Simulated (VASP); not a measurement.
# CdTe (F-43m) in VASP: single point with PBE

Aim: the single point of CdTe with PBE.

All numbers are computed with VASP 6.6.1; they aren't measurements. Logs are shortened: lines on timing, memory, paths and dates and some standing lists are left out, and cuts for length are marked.

**1. The cell of the first run**

Symmetry: F-43m, No. 216, cubic system. Conventional cell: a = 6.619 Å, b = 6.619 Å, c = 6.619 Å, α = 90.00°, β = 90.00°, γ = 90.00°. Cd (site symmetry -43m) has 4 Te at 2.87 Å within 3.8 Å. Te (site symmetry -43m) has 4 Cd at 2.87 Å within 3.8 Å.

**2. Single point, PBE**

INCAR

```
PREC     = Accurate       # precision mode
ENCUT    = 500            # plane-wave cutoff, eV
EDIFF    = 1E-6           # SCF threshold, eV
ISMEAR   = 0              # smearing method
SIGMA    = 0.02           # smearing width, eV
LREAL    = False          # projectors in reciprocal space
LASPH    = True           # aspherical terms in the spheres
NELM     = 120            # most SCF steps
ALGO     = Normal         # electronic algorithm
ISIF     = 2              # what is computed and relaxed
LWAVE    = False          # write WAVECAR
LCHARG   = False          # write CHGCAR
GGA      = PE             # functional
NBANDS   = 16             # bands
GGA_COMPAT= False
```

KPOINTS

```
regular mesh
0
Gamma
  10 10 10
```

POSCAR

```
CdTe
1.0
    0.0000000000      3.3096311665      3.3096311665
    3.3096311665      0.0000000000      3.3096311665
    3.3096311665      3.3096311665      0.0000000000
Cd Te
1 1
Direct
    0.0000000000      0.0000000000      0.0000000000
    0.7500000000      0.7500000000      0.7500000000
```

Potentials or basis: VASP PAW PBE potentials, release 64 (Cd, Te).

Command:

```
$ cat potpaw_PBE.64/Cd/POTCAR potpaw_PBE.64/Te/POTCAR > POTCAR
$ mpirun -np 1 vasp_std > vasp.out
```

OUTCAR:

```text
PREC = Accurate
   ENCUT = 500
   EDIFF = 1E-6
   ISMEAR = 0
   LREAL = False
   LASPH = True
   NELM = 120
   ISIF = 2
   GGA = PE

 ion  position               nearest neighbor table
   1  0.000  0.000  0.000-   2 2.87   2 2.87   2 2.87   2 2.87
   2  0.750  0.750  0.750-   1 2.87   1 2.87   1 2.87   1 2.87

  LATTYP: Found a face centered cubic cell.
 ALAT       =     6.6192623330

  Lattice vectors:

 A1 = (   0.0000000000,   3.3096311665,   3.3096311665)
 A2 = (   3.3096311665,   0.0000000000,   3.3096311665)
 A3 = (   3.3096311665,   3.3096311665,   0.0000000000)

Analysis of symmetry for initial positions (statically):
=====================================================================
 Subroutine PRICEL returns:
 Original cell was already a primitive cell.

 Routine SETGRP: Setting up the symmetry group for a
 face centered cubic supercell.

 Subroutine GETGRP returns: Found 24 space group operations
 (whereof 24 operations were pure point group operations)
 out of a pool of 48 trial point group operations.

The static configuration has the point symmetry T_d .

Analysis of symmetry for dynamics (positions and initial velocities):
=====================================================================
 Subroutine PRICEL returns:
 Original cell was already a primitive cell.

 Routine SETGRP: Setting up the symmetry group for a
 face centered cubic supercell.

 Subroutine GETGRP returns: Found 24 space group operations
 (whereof 24 operations were pure point group operations)
 out of a pool of 48 trial point group operations.

The dynamic configuration has the point symmetry T_d .

 Subroutine INISYM returns: Found 24 space group operations
 (whereof 24 operations are pure point group operations),
 and found     1 'primitive' translations

----------------------------------------------------------------------------------------

                                     Primitive cell

  volume of cell :      72.5051

  direct lattice vectors                    reciprocal lattice vectors
     0.000000000  3.309631166  3.309631166    -0.151074236  0.151074236  0.151074236
     3.309631166  0.000000000  3.309631166     0.151074236 -0.151074236  0.151074236
     3.309631166  3.309631166  0.000000000     0.151074236  0.151074236 -0.151074236

  length of vectors
     4.680525282  4.680525282  4.680525282     0.261668253  0.261668253  0.261668253

  position of ions in fractional coordinates (direct lattice)
     0.000000000  0.000000000  0.000000000
     0.750000000  0.750000000  0.750000000

  ion indices of the primitive-cell ions
   primitive index   ion index
                 1           1
                 2           2

----------------------------------------------------------------------------------------

 KPOINTS: regular mesh

Automatic generation of k-mesh.
 Grid dimensions read from file:
 generate k-points for:   10   10   10

 Generating k-lattice:

  Cartesian coordinates                     Fractional coordinates (reciprocal lattice)
    -0.015107424  0.015107424  0.015107424     0.100000000  0.000000000  0.000000000
     0.015107424 -0.015107424  0.015107424     0.000000000  0.100000000  0.000000000
     0.015107424  0.015107424 -0.015107424     0.000000000  0.000000000  0.100000000

  Length of vectors
     0.026166825  0.026166825  0.026166825

  Shift w.r.t. Gamma in fractional coordinates (k-lattice)
     0.000000000  0.000000000  0.000000000

 Subroutine IBZKPT returns following result:
 ===========================================

 Found     47 irreducible k-points:

 Following reciprocal coordinates:
            Coordinates               Weight
  0.000000  0.000000  0.000000      1.000000
  0.100000  0.000000  0.000000      8.000000
  0.200000  0.000000  0.000000      8.000000
  0.300000  0.000000  0.000000      8.000000
  0.400000  0.000000  0.000000      8.000000
  0.500000  0.000000  0.000000      4.000000
[... 16 lines left out ...]
  0.300000  0.300000  0.000000      6.000000
  0.400000  0.300000  0.000000     24.000000
 [... further k-points ...]
   k-points           NKPTS =     47   k-points in BZ     NKDIM =     47   number of bands    NBANDS=     16
   number of dos      NEDOS =    301   number of ions     NIONS =      2
   total plane-waves  NPLWV =  46656
   dimension x,y,z NGX =    36 NGY =   36 NGZ =   36
   dimension x,y,z NGXF=    72 NGYF=   72 NGZF=   72
   ions per type =               1   1
   NGX,Y,Z   is equivalent  to a cutoff of  12.79, 12.79, 12.79 a.u.
   NGXF,Y,Z  is equivalent  to a cutoff of  25.57, 25.57, 25.57 a.u.
 SYSTEM =  unknown system
   PREC   = accura    normal or accurate (medium, high low for compatibility)
   ISTART =      0    job   : 0-new  1-cont  2-samecut
   ICHARG =      2    charge: 1-file 2-atom 10-const
   ISPIN  =      1    spin polarized calculation?
   LNONCOLLINEAR =      F non collinear calculations
   LSORBIT =      F    spin-orbit coupling
   LASPH  =      T    aspherical Exc in radial PAW
   ENCUT  =  500.0 eV  36.75 Ry    6.06 a.u.   8.53  8.53  8.53*2*pi/ulx,y,z
   NELM   =    120;   NELMIN=  2; NELMDL= -5     # of ELM steps
   EDIFF  = 0.1E-05   stopping-criterion for ELM
   LREAL  =      F    real-space projection
   EDIFFG = 0.1E-04   stopping-criterion for IOM
   NSW    =      0    number of steps for IOM
   IBRION =     -1    ionic relax: 0-MD 1-quasi-New 2-CG
   NFREE  =      0    steps in history (QN), initial steepest desc. (CG)
   ISIF   =      2    stress and relaxation
   ISYM   =      2    0-nonsym 1-usesym 2-fastsym
   POTIM  = 0.5000    time-step for ionic-motion
   TEBEG  =    0.0;   TEEND  =   0.0 temperature during run
   PSTRESS=    0.0 pullay stress
   NELECT =      18.0000    total number of electrons
   NUPDOWN=      -1.0000    fix difference up-down
   EMIN   =  10.00;   EMAX   =-10.00  energy-range for DOS
   EFERMI =   0.00;   METHOD = LEGACY
   ISMEAR =     0;   SIGMA  =   0.02  broadening in eV -4-tet -1-fermi 0-gaus
   EFERMI_NEDOS =   21; number of points for ismear=-14 and -15
   IALGO  =     38    algorithm
   IMIX   =      4    mixing-type and parameters
     AMIX     =   0.40;   BMIX     =  1.00
     AMIX_MAG =   1.60;   BMIX_MAG =  1.00
  volume/ion in A,a.u.               =      36.25       244.64
  Fermi-wavevector in a.u.,A,eV,Ry     =   1.028907  1.944352 14.403799  1.058649
  Thomas-Fermi vector in A             =   2.162927
   LORBIT       =      0    0 simple, 1 ext, 2 COOP (PROOUT), +10 PAW based schemes
   GGA     = PE    functional components
   LHFCALC =     F    Hartree Fock is set to
   AEXX    =    0.0000 exact exchange contribution
   IVDW    =     0    specifies the selected vdW correction
   LEPSILON=     F    determine dielectric tensor
   LRPA    =     F    only Hartree local field effects (RPA)
 non-spin polarized calculation
 Gauss-broadening in eV      SIGMA  =   0.02
  energy-cutoff  :      500.00
  volume of cell :       72.51
 maximum number of plane-waves:      1856
 NGX is ok and might be reduce to    36

 number of electron      18.0000006 magnetization

 Free energy of the ion-electron system (eV)
  ---------------------------------------------------
  ext. energy  EPLUGINS =         0.00000000
  ---------------------------------------------------
  free energy    TOTEN  =        -4.81279981 eV

  energy without entropy =       -4.81279981  energy(sigma->0) =       -4.81279981

 E-fermi :   1.9015     XC(G=0):  -8.3074

 val. band max:        1.7923801732   @ k =   0.0000   0.0000   0.0000
 cond. band min:       2.3742107086   @ k =   0.0000   0.0000   0.0000
 fundamental gap:      0.5818305354
 Fermi energy:         1.9015024385

 k-point     1 :       0.0000    0.0000    0.0000
  band No.  band energies     occupation
      1      -9.0393      2.00000
      2      -6.2946      2.00000
      3      -6.2946      2.00000
      4      -6.2946      2.00000
      5      -6.0781      2.00000
      6      -6.0781      2.00000
[... 8 lines left out ...]
     15      11.0387      0.00000
     16      11.0387      0.00000

 k-point     2 :       0.1000    0.0000    0.0000
  band No.  band energies     occupation
      1      -9.0066      2.00000
      2      -6.2886      2.00000
      3      -6.2886      2.00000
      4      -6.2677      2.00000
      5      -6.0786      2.00000
      6      -6.0786      2.00000
[... 8 lines left out ...]
     15      10.5308      0.00000
     16      10.5308      0.00000

 k-point     3 :       0.2000    0.0000    0.0000
  band No.  band energies     occupation
      1      -8.9209      2.00000
      2      -6.2736      2.00000
      3      -6.2736      2.00000
      4      -6.1819      2.00000
      5      -6.0788      2.00000
      6      -6.0788      2.00000
[... 8 lines left out ...]
     15      10.1677      0.00000
     16      10.1990      0.00000

 k-point     4 :       0.3000    0.0000    0.0000
  band No.  band energies     occupation
      1      -8.8154      2.00000
      2      -6.2571      2.00000
      3      -6.2571      2.00000
      4      -6.0768      2.00000
      5      -6.0768      2.00000
      6      -6.0338      2.00000
[... 8 lines left out ...]
     15      10.3891      0.00000
     16      10.3891      0.00000
[... 324 lines left out ...]
 k-point    22 :      -0.2000    0.2000    0.0000
  band No.  band energies     occupation
      1      -8.7801      2.00000
      2      -6.2491      2.00000
      3      -6.2387      2.00000
      4      -6.0860      2.00000
      5      -6.0851      2.00000
      6      -5.9808      2.00000
[... 8 lines left out ...]
     15      11.2020      0.00000
     16      11.8645      0.00000

 k-point    23 :       0.3000    0.3000    0.0000
  band No.  band energies     occupation
      1      -8.7441      2.00000
      2      -6.2098      2.00000
      3      -6.2098      2.00000
      4      -6.1434      2.00000
      5      -6.0613      2.00000
      6      -5.9654      2.00000
[... 8 lines left out ...]
     15      11.7811      0.00000
     16      13.0179      0.00000

 k-point    24 :       0.4000    0.3000    0.0000
  band No.  band energies     occupation
      1      -8.6794      2.00000
      2      -6.1993      2.00000
      3      -6.1931      2.00000
      4      -6.1370      2.00000
      5      -6.0590      2.00000
      6      -5.8425      2.00000
[... 8 lines left out ...]
     15      12.1601      0.00000
     16      13.2112      0.00000

 [... further k-points ...]
[... 5 lines left out ...]
  --------------------------------------------------------------------------------------
  -------------------------------------------------------------------------------------
  Total        0.0434031      0.0434031      0.0434031      0.0000000      0.0000000      0.0000000
  in kB        0.9590980      0.9590980      0.9590980      0.0000000      0.0000000      0.0000000
  external PRESSURE =       0.9590980 kB  Pullay stress =       0.0000000 kB

 VOLUME and BASIS-vectors are now :
 -----------------------------------------------------------------------------
  energy-cutoff  :      500.00
  volume of cell :       72.51
      direct lattice vectors                 reciprocal lattice vectors
     0.000000000  3.309631166  3.309631166    -0.151074236  0.151074236  0.151074236
     3.309631166  0.000000000  3.309631166     0.151074236 -0.151074236  0.151074236
     3.309631166  3.309631166  0.000000000     0.151074236  0.151074236 -0.151074236

 POSITION                                       TOTAL-FORCE (eV/Angst)
 -----------------------------------------------------------------------------------
      0.00000      0.00000      0.00000         0.000000      0.000000      0.000000
      4.96445      4.96445      4.96445        -0.000000     -0.000000     -0.000000
 -----------------------------------------------------------------------------------
    total drift:                                0.000000      0.000000      0.000000

  FREE ENERGIE OF THE ION-ELECTRON SYSTEM (eV)
  ---------------------------------------------------
  free  energy   TOTEN  =        -4.8127998064 eV

  energy  without entropy=       -4.8127998064  energy(sigma->0) =       -4.81279981
```

Run time: 31 s. Hardware: 1 thread of Intel Xeon 8481C, shared host; peak memory 0.23 GiB.

What came out:

| Quantity | Value |
| --- | --- |
| Free energy | -4.8128 eV |
| Pressure | 0.1 GPa |
| Band gap on the k mesh | 0.58 eV |

Caveat: semilocal functionals underestimate gaps, and a narrow one can read as zero; spin-orbit coupling is left out, which moves the levels of the heavy elements.
